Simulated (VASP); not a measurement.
Ni:

```
Ni
1.0
     0.00000    1.77280    1.77280
     1.77280    0.00000    1.77280
     1.77280    1.77280    0.00000
Ni
1
Direct
  0.00000 0.00000 0.00000
```

Base run:

```yaml
Program: VASP 6.6.1
Functional: PBE
Potentials_or_basis: VASP PAW PBE potentials, release 64 (Ni)
Cutoff: 600 eV
k_mesh: 11 × 11 × 11
Occupations: gaussian, width 0.1 eV
Spin: collinear spin, ferromagnetic start
Starting_moments: "[2.0] μB"
```

Its results: pressure -4.6 GPa; site moments Ni +0.59 μB.

Question: The run is repeated on the same cell with these changes: moments at the start from [2.0] to [0.23]; fixed moment from none to 0.23 μB. What comes out?

Answer: Pressure -5.3 GPa; site moments Ni +0.24 μB.

Caveats: the cell stands under tension; the total moment is fixed, so each spin has its own Fermi level and the state may be an excited one (at least some runs).

Of two timed runs behind this (PBE single point), the shorter took 21 s of wall time and the longer 26 s, on one MPI rank of AMD EPYC (Zen 3) or Intel Xeon (Emerald Rapids). Launch command: `mpirun -np 1 vasp_std > vasp.out`. The hosts were shared with other jobs, which can slow a run.
